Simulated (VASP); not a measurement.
# Si4O7 (a cell with a defect) in VASP: single point with PBEsol

Aim: the single point of Si4O7 (a cell with a defect) with PBEsol.

Everything below comes from runs of VASP 6.6.1. Logs are shortened: lines on timing, memory, paths and dates and some standing lists are left out, and cuts for length are marked.

**1. The cell of the first run**

The cell holds a defect, 11 atoms: a = 5.028 Å, b = 5.028 Å, c = 7.009 Å, α = 90.00°, β = 90.00°, γ = 90.00°.

**2. Single point, PBEsol (atoms taken out)**

Contents of INCAR:

```
SYSTEM = Si4O7
  PREC = Accurate
  ENCUT = 520
  EDIFF = 1E-7
  ISMEAR = 0
  SIGMA = 0.05
  LREAL = .False.
  LASPH = .True.
  NELM = 80
  ALGO = Normal
  ISIF = 2
  LWAVE = .False.
  LCHARG = .True.
  GGA = PS
  LELF = .True.
  LVHAR = .True.
  NBANDS = 40
```

Contents of KPOINTS:

```
regular mesh
0
Gamma
  4 4 4
  0 0 0
```

Contents of POSCAR:

```
Si4O7
1.0
    5.0280710683      0.0000000000      0.0000000000
    0.0000000000      5.0280710683      0.0000000000
    0.0000000000      0.0000000000      7.0088699743
Si O
4 7
Direct
    0.2980688188      0.2980688188      0.0000000000
    0.2019311812      0.7980688188      0.2500000000
    0.7019311812      0.7019311812      0.5000000000
    0.7980688188      0.2019311812      0.7500000000
    0.3980464015      0.7395636083      0.4283767439
    0.7604363917      0.8980464015      0.6783767439
    0.6019535985      0.2604363917      0.9283767439
    0.7395636083      0.3980464015      0.5716232561
    0.8980464015      0.7604363917      0.3216232561
    0.2515288437      0.4576777518      0.1171807556
    0.1019535985      0.2395636083      0.8216232561
```

Potentials or basis: VASP PAW PBE potentials, release 64 (Si, O).

The run is started by

```bash
cat potpaw_PBE.64/Si/POTCAR potpaw_PBE.64/O/POTCAR > POTCAR
mpirun -np 1 vasp_std > vasp.out
```

OUTCAR:

```text
SYSTEM = Si4O7
   PREC = Accurate
   ENCUT = 520
   EDIFF = 1E-7
   ISMEAR = 0
   LREAL = .False.
   LASPH = .True.
   NELM = 80
   ISIF = 2
   GGA = PS

 ion  position               nearest neighbor table
   1  0.298  0.298  0.000-  10 1.17  11 1.62   7 1.62   4 3.10   2 3.10   2 3.10   4 3.10
   2  0.202  0.798  0.250-   5 1.62   9 1.62  10 1.96   3 3.10   1 3.10   1 3.10   3 3.10
   3  0.702  0.702  0.500-   6 1.62   9 1.62   8 1.62   5 1.62   2 3.10   4 3.10   4 3.10   2 3.10

   4  0.798  0.202  0.750-   7 1.62   8 1.62   6 1.62  11 1.62   1 3.10   3 3.10   3 3.10   1 3.10

   5  0.398  0.740  0.428-   2 1.62   3 1.62
   6  0.760  0.898  0.678-   3 1.62   4 1.62
   7  0.602  0.260  0.928-   4 1.62   1 1.62
   8  0.740  0.398  0.572-   4 1.62   3 1.62
   9  0.898  0.760  0.322-   3 1.62   2 1.62
  10  0.252  0.458  0.117-   1 1.17   2 1.96
  11  0.102  0.240  0.822-   1 1.62   4 1.62

 -----------------------------------------------------------------------------
|                                                                             |
|           W    W    AA    RRRRR   N    N  II  N    N   GGGG   !!!           |
|           W    W   A  A   R    R  NN   N  II  NN   N  G    G  !!!           |
|           W    W  A    A  R    R  N N  N  II  N N  N  G       !!!           |
|           W WW W  AAAAAA  RRRRR   N  N N  II  N  N N  G  GGG   !            |
|           WW  WW  A    A  R   R   N   NN  II  N   NN  G    G                |
|           W    W  A    A  R    R  N    N  II  N    N   GGGG   !!!           |
|                                                                             |
|     The distance between some ions is very small. Please check the          |
|     nearest-neighbor list in the OUTCAR file.                               |
|     I HOPE YOU KNOW WHAT YOU ARE DOING!                                     |
|                                                                             |
 -----------------------------------------------------------------------------

  LATTYP: Found a simple tetragonal cell.
 ALAT       =     5.0280710683
 C/A-ratio  =     1.3939480725

  Lattice vectors:

 A1 = (   5.0280710683,   0.0000000000,   0.0000000000)
 A2 = (   0.0000000000,   5.0280710683,   0.0000000000)
 A3 = (   0.0000000000,   0.0000000000,   7.0088699743)

Analysis of symmetry for initial positions (statically):
=====================================================================
 Subroutine PRICEL returns:
 Original cell was already a primitive cell.

 Routine SETGRP: Setting up the symmetry group for a
 simple tetragonal supercell.

 Subroutine GETGRP returns: Found  1 space group operations
 (whereof  1 operations were pure point group operations)
 out of a pool of 16 trial point group operations.

The static configuration has the point symmetry C_1 .

Analysis of symmetry for dynamics (positions and initial velocities):
=====================================================================
 Subroutine PRICEL returns:
 Original cell was already a primitive cell.

 Routine SETGRP: Setting up the symmetry group for a
 simple tetragonal supercell.

 Subroutine GETGRP returns: Found  1 space group operations
 (whereof  1 operations were pure point group operations)
 out of a pool of 16 trial point group operations.

The dynamic configuration has the point symmetry C_1 .

 Subroutine INISYM returns: Found  1 space group operations
 (whereof  1 operations are pure point group operations),
 and found     1 'primitive' translations

----------------------------------------------------------------------------------------

                                     Primitive cell

  volume of cell :     177.1947

  direct lattice vectors                    reciprocal lattice vectors
     5.028071068  0.000000000  0.000000000     0.198883426  0.000000000  0.000000000
     0.000000000  5.028071068  0.000000000     0.000000000  0.198883426  0.000000000
     0.000000000  0.000000000  7.008869974     0.000000000  0.000000000  0.142676352

  length of vectors
     5.028071068  5.028071068  7.008869974     0.198883426  0.198883426  0.142676352

  position of ions in fractional coordinates (direct lattice)
     0.298068819  0.298068819  0.000000000
     0.201931181  0.798068819  0.250000000
     0.701931181  0.701931181  0.500000000
     0.798068819  0.201931181  0.750000000
     0.398046401  0.739563608  0.428376744
     0.760436392  0.898046401  0.678376744
     0.601953599  0.260436392  0.928376744
     0.739563608  0.398046401  0.571623256
     0.898046401  0.760436392  0.321623256
     0.251528844  0.457677752  0.117180756
     0.101953599  0.239563608  0.821623256

  ion indices of the primitive-cell ions
   primitive index   ion index
                 1           1
                 2           2
                 3           3
                 4           4
                 5           5
                 6           6
                 7           7
                 8           8
                 9           9
                10          10
                11          11

----------------------------------------------------------------------------------------

 KPOINTS: regular mesh

Automatic generation of k-mesh.
 Grid dimensions read from file:
 generate k-points for:    4    4    4

 Generating k-lattice:

  Cartesian coordinates                     Fractional coordinates (reciprocal lattice)
     0.049720856  0.000000000  0.000000000     0.250000000  0.000000000  0.000000000
     0.000000000  0.049720856  0.000000000     0.000000000  0.250000000  0.000000000
     0.000000000  0.000000000  0.035669088     0.000000000  0.000000000  0.250000000

  Length of vectors
     0.049720856  0.049720856  0.035669088

  Shift w.r.t. Gamma in fractional coordinates (k-lattice)
     0.000000000  0.000000000  0.000000000

 Subroutine IBZKPT returns following result:
 ===========================================

 Found     36 irreducible k-points:

 Following reciprocal coordinates:
            Coordinates               Weight
  0.000000  0.000000  0.000000      1.000000
  0.250000  0.000000  0.000000      2.000000
  0.000000  0.250000  0.000000      2.000000
  0.500000  0.000000  0.000000      1.000000
  0.000000  0.500000  0.000000      1.000000
  0.250000  0.250000  0.000000      2.000000
[... 16 lines left out ...]
 -0.250000  0.500000  0.250000      2.000000
  0.500000 -0.250000  0.250000      2.000000
 [... further k-points ...]
   k-points           NKPTS =     36   k-points in BZ     NKDIM =     36   number of bands    NBANDS=     40
   number of dos      NEDOS =    301   number of ions     NIONS =     11
   total plane-waves  NPLWV =  86400
   dimension x,y,z NGX =    40 NGY =   40 NGZ =   54
   dimension x,y,z NGXF=    80 NGYF=   80 NGZF=  108
   ions per type =               4   7
   NGX,Y,Z   is equivalent  to a cutoff of  13.23, 13.23, 12.81 a.u.
   NGXF,Y,Z  is equivalent  to a cutoff of  26.45, 26.45, 25.62 a.u.
 SYSTEM =  Si4O7
   PREC   = accura    normal or accurate (medium, high low for compatibility)
   ISTART =      0    job   : 0-new  1-cont  2-samecut
   ICHARG =      2    charge: 1-file 2-atom 10-const
   ISPIN  =      1    spin polarized calculation?
   LNONCOLLINEAR =      F non collinear calculations
   LSORBIT =      F    spin-orbit coupling
   LASPH  =      T    aspherical Exc in radial PAW
   ENCUT  =  520.0 eV  38.22 Ry    6.18 a.u.   9.35  9.35 13.03*2*pi/ulx,y,z
   NELM   =     80;   NELMIN=  2; NELMDL= -5     # of ELM steps
   EDIFF  = 0.1E-06   stopping-criterion for ELM
   LREAL  =      F    real-space projection
   EDIFFG = 0.1E-05   stopping-criterion for IOM
   NSW    =      0    number of steps for IOM
   IBRION =     -1    ionic relax: 0-MD 1-quasi-New 2-CG
   NFREE  =      0    steps in history (QN), initial steepest desc. (CG)
   ISIF   =      2    stress and relaxation
   ISYM   =      2    0-nonsym 1-usesym 2-fastsym
   POTIM  = 0.5000    time-step for ionic-motion
   TEBEG  =    0.0;   TEEND  =   0.0 temperature during run
   PSTRESS=    0.0 pullay stress
   NELECT =      58.0000    total number of electrons
   NUPDOWN=      -1.0000    fix difference up-down
   EMIN   =  10.00;   EMAX   =-10.00  energy-range for DOS
   EFERMI =   0.00;   METHOD = LEGACY
   ISMEAR =     0;   SIGMA  =   0.05  broadening in eV -4-tet -1-fermi 0-gaus
   EFERMI_NEDOS =   21; number of points for ismear=-14 and -15
   IALGO  =     38    algorithm
   IMIX   =      4    mixing-type and parameters
     AMIX     =   0.40;   BMIX     =  1.00
     AMIX_MAG =   1.60;   BMIX_MAG =  1.00
  volume/ion in A,a.u.               =      16.11       108.71
  Fermi-wavevector in a.u.,A,eV,Ry     =   1.128238  2.132060 17.319128  1.272920
  Thomas-Fermi vector in A             =   2.264927
   LORBIT       =      0    0 simple, 1 ext, 2 COOP (PROOUT), +10 PAW based schemes
   GGA     = PS    functional components
   LHFCALC =     F    Hartree Fock is set to
   AEXX    =    0.0000 exact exchange contribution
   IVDW    =     0    specifies the selected vdW correction
   LEPSILON=     F    determine dielectric tensor
   LRPA    =     F    only Hartree local field effects (RPA)
 non-spin polarized calculation
 Gauss-broadening in eV      SIGMA  =   0.05
  energy-cutoff  :      520.00
  volume of cell :      177.19
 maximum number of plane-waves:      4815
 NGX is ok and might be reduce to    40

 number of electron      58.0000001 magnetization

 Free energy of the ion-electron system (eV)
  ---------------------------------------------------
  ext. energy  EPLUGINS =         0.00000000
  ---------------------------------------------------
  free energy    TOTEN  =       -79.33427944 eV

  energy without entropy =      -79.33427944  energy(sigma->0) =      -79.33427944

 E-fermi :   1.9462     XC(G=0):  -8.1353

 val. band max:        1.7087071045   @ k =   0.5000   0.5000   0.5000
 cond. band min:       5.1467003102   @ k =   0.0000   0.5000   0.0000
 fundamental gap:      3.4379932058
 Fermi energy:         1.9462262349

 k-point     1 :       0.0000    0.0000    0.0000
  band No.  band energies     occupation
      1     -19.9556      2.00000
      2     -19.3036      2.00000
      3     -18.7717      2.00000
      4     -17.9495      2.00000
      5     -17.7440      2.00000
      6     -17.7188      2.00000
[... 32 lines left out ...]
     39      10.0064      0.00000
     40      10.7569      0.00000

 k-point     2 :       0.2500    0.0000    0.0000
  band No.  band energies     occupation
      1     -19.8711      2.00000
      2     -19.3279      2.00000
      3     -18.6594      2.00000
      4     -17.9920      2.00000
      5     -17.8664      2.00000
      6     -17.7431      2.00000
[... 32 lines left out ...]
     39       9.9858      0.00000
     40      10.3290      0.00000

 k-point     3 :       0.0000    0.2500    0.0000
  band No.  band energies     occupation
      1     -19.9183      2.00000
      2     -19.2483      2.00000
      3     -18.8036      2.00000
      4     -17.9670      2.00000
      5     -17.8366      2.00000
      6     -17.7178      2.00000
[... 853 lines left out ...]
  band No.  band energies     occupation
      1     -19.8175      2.00000
      2     -19.0486      2.00000
      3     -18.8843      2.00000
      4     -18.1125      2.00000
      5     -17.9391      2.00000
      6     -17.7647      2.00000
[... 32 lines left out ...]
     39       9.9543      0.00000
     40      10.3385      0.00000

 k-point    24 :       0.5000   -0.2500    0.2500
  band No.  band energies     occupation
      1     -19.7516      2.00000
      2     -19.2507      2.00000
      3     -18.5133      2.00000
      4     -18.2844      2.00000
      5     -18.0004      2.00000
      6     -17.7769      2.00000
[... 32 lines left out ...]
     39      10.0692      0.00000
     40      10.4288      0.00000

 [... further k-points ...]

------------------------ aborting loop because EDIFF is reached ----------------------------------------

  FORCE on cell =-STRESS in cart. coord.  units (eV):
  Direction    XX          YY          ZZ          XY          YZ          ZX
  --------------------------------------------------------------------------------------
  -------------------------------------------------------------------------------------
  Total        4.6075165     23.9150498     29.1860317     -8.4901736     29.6962356     -7.7608038
  in kB       41.6607099    216.2375208    263.8972192    -76.7673119    268.5104323    -70.1724226
  external PRESSURE =     173.9318167 kB  Pullay stress =       0.0000000 kB

 VOLUME and BASIS-vectors are now :
 -----------------------------------------------------------------------------
  energy-cutoff  :      520.00
  volume of cell :      177.19
      direct lattice vectors                 reciprocal lattice vectors
     5.028071068  0.000000000  0.000000000     0.198883426  0.000000000  0.000000000
     0.000000000  5.028071068  0.000000000     0.000000000  0.198883426  0.000000000
     0.000000000  0.000000000  7.008869974     0.000000000  0.000000000  0.142676352

 POSITION                                       TOTAL-FORCE (eV/Angst)
 -----------------------------------------------------------------------------------
      1.49871      1.49871      0.00000         9.752211    -36.257830    -33.997224
      1.01532      4.01275      1.75222         0.769868      0.177682     -2.588042
      3.52936      3.52936      3.50443        -0.139374     -0.017525     -0.011532
      4.01275      1.01532      5.25665         0.013733     -0.125361     -0.034624
      2.00141      3.71858      3.00244         0.273280     -0.144954      0.704425
      3.82353      4.51544      4.75465         0.017720     -0.032806      0.045247
      3.02667      1.30949      6.50687         0.180299     -0.049970     -0.187748
      3.71858      2.00141      4.00643         0.022926     -0.094036      0.044818
      4.51544      3.82353      2.25422        -0.447965     -0.118147      0.229521
      1.26470      2.30124      0.82130       -10.470011     36.694260     36.128986
      0.51263      1.20454      5.75865         0.027314     -0.031311     -0.333826
 -----------------------------------------------------------------------------------
    total drift:                               -0.000137      0.000944      0.000828

  FREE ENERGIE OF THE ION-ELECTRON SYSTEM (eV)
  ---------------------------------------------------
  free  energy   TOTEN  =       -79.3342794400 eV

  energy  without entropy=      -79.3342794400  energy(sigma->0) =      -79.33427944
```

Run time: 4.9 min. Hardware: 1 thread of Intel Xeon Platinum 8488C (Sapphire Rapids), shared host; peak memory 0.36 GiB.

What came out:

| Quantity | Value |
| --- | --- |
| Free energy | -79.3343 eV |
| Pressure | 17.4 GPa |
| Largest force | 52.549 eV/Å |
| Band gap on the k mesh | 3.44 eV |

Forces in eV/Å, atoms in the order of the input:
```
Si    9.752 -36.258 -33.997
Si    0.770   0.178  -2.588
Si   -0.139  -0.018  -0.012
Si    0.014  -0.125  -0.035
O     0.273  -0.145   0.704
O     0.018  -0.033   0.045
O     0.180  -0.050  -0.188
O     0.023  -0.094   0.045
O    -0.448  -0.118   0.230
O   -10.470  36.694  36.129
O     0.027  -0.031  -0.334
```

Stress tensor (GPa, compression positive):
```
 4.17 -7.68 -7.02
-7.68 21.62 26.85
-7.02 26.85 26.39
```

Levels at points of the mesh, in eV from the valence-band top:
```
           k point  band 27  band 28  band 29  band 30  band 31  band 32
(0.00, 0.00, 0.00)    -2.69    -2.47    -0.98     4.21     4.45     5.35
(0.50, 0.00, 0.00)    -2.91    -2.72    -0.74     4.39     4.81     5.39
(0.00, 0.50, 0.00)    -2.74    -2.67    -0.03     3.44     4.82     5.56
(0.50, 0.50, 0.00)    -3.05    -2.86    -0.06     3.78     4.98     5.14
(0.00, 0.00, 0.50)    -2.71    -2.61    -0.76     3.45     5.23     5.59
(0.50, 0.00, 0.50)    -2.85    -2.69    -0.84     4.61     5.07     5.54
(0.00, 0.50, 0.50)    -2.74    -2.49    -0.12     3.59     4.76     5.70
(0.50, 0.50, 0.50)    -3.10    -2.97     0.00     3.83     4.96     5.14
```

Caveat: the cell differs from its parent crystal (atoms taken out); atoms lie so close that the PAW spheres overlap strongly, which falsifies energies and pressures; the PAW data sets were made with another functional, which shifts forces and pressure a little.
